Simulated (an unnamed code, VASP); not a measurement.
# BaBi2O3: VASP beside the unnamed code

The input INCAR:

```
ALGO     = Normal         # electronic algorithm
EDIFF    = 1E-6           # SCF threshold, eV
EDIFFG   = -0.01          # ionic threshold
ENCUT    = 600            # plane-wave cutoff, eV
GGA      = PE             # functional
IBRION   = 2              # ionic algorithm
ISIF     = 3              # what is computed and relaxed
ISMEAR   = 0              # smearing method
LASPH    = T              # aspherical terms in the spheres
LCHARG   = F              # write CHGCAR
LREAL    = F              # projectors in reciprocal space
LWAVE    = F              # write WAVECAR
NELM     = 100            # most SCF steps
NSW      = 100            # ionic steps
PREC     = Accurate       # precision mode
SIGMA    = 0.1            # smearing width, eV
```

Contents of KPOINTS:

```
k-points
0
Gamma
  6 6 10
```

The input POSCAR:

```
BaBi2O3
1.0
    6.1659269950      0.0000000000      0.0000000000
   -3.0829634975      5.3398494155      0.0000000000
    0.0000000000      0.0000000000      3.5420143989
Ba Bi O
1 2 3
Direct
    0.0000000000      0.0000000000      0.5000000000
    0.3333333333      0.6666666667      0.5000000000
    0.6666666667      0.3333333333      0.5000000000
    0.5000000000      0.5000000000      0.0000000000
    0.0000000000      0.5000000000      0.0000000000
    0.5000000000      0.0000000000      0.0000000000
```

Input for the unnamed code:

```yaml
crystal:
  lattice:
    - [6.165926995, 0.0, 0.0]
    - [-3.0829634975, 5.3398494155, 0.0]
    - [0.0, 0.0, 3.5420143989]
  atoms:
    - { symbol: Ba, position: [0.0, 0.0, 0.5] }
    - { symbol: Bi, position: [0.3333333333, 0.6666666667, 0.5] }
    - { symbol: Bi, position: [0.6666666667, 0.3333333333, 0.5] }
    - { symbol: O, position: [0.5, 0.5, 0.0] }
    - { symbol: O, position: [0.0, 0.5, 0.0] }
    - { symbol: O, position: [0.5, 0.0, 0.0] }
basis:
  ecutwfc: 420
kpoints:
  mp_grid: { grid: [6, 6, 10] }
hamiltonian:
  xc: pbe
scf:
  occupations: { method: gaussian, width: 0.1 }
output:
  forces: true
  stress: true
  eigenvalues: true
  write_density: true
  write_potential: true
  elf: true
  volumetric_format: npy
relax:
  adjacent_minimum: "off"
  f_tol: 0.01
  max_steps: 80
  cell: { stress_tol: 0.05 }
```

Alike in both runs: task relaxation of cell and atoms; functional PBE; k mesh 6 × 6 × 10; occupations gaussian, width 0.1 eV; no spin polarisation.

|  | VASP | unnamed code |
| --- | --- | --- |
| version | VASP 6.6.1 | unnamed code |
| potentials or method | VASP PAW PBE potentials, release 64 (Ba_sv, Bi_d, O), cutoff 600 eV | scalar-relativistic, plane waves, PAW |
| valence electrons in the cell | 58 | 58 |

```csv
,VASP,unnamed code,unnamed code less VASP
"gap on the k mesh at the Fermi level, each at its own relaxed structure (eV)",none,none,-
relaxed volume (Å³/atom),19.51,19.44,-0.064
relaxed cell length with the largest relative difference (Å),6.171,6.159,-0.0118
```

A gap of «none» marks a metal or a gap that the smearing closes.

Neither program's run includes spin-orbit coupling.

How long it took:

|  | VASP | unnamed code |
| --- | --- | --- |
| wall time | not given | 54 s |
| run on | 1 core | 1 thread |
| processor | Intel Xeon 6975P-C (Granite Rapids) | Arm Neoverse V1 |
| launch command | `mpirun -np 1 vasp_std > vasp.out` | `dft run input.yaml --threads 1 --pin off --max-ram 2560MiB --backend cpu --events-out ev --progress --plain --runs-dir out` |

Each run was timed once on a shared host, so it is rough. The unnamed code's time covers its whole relaxation, of 4 steps. The unnamed code was a development build.
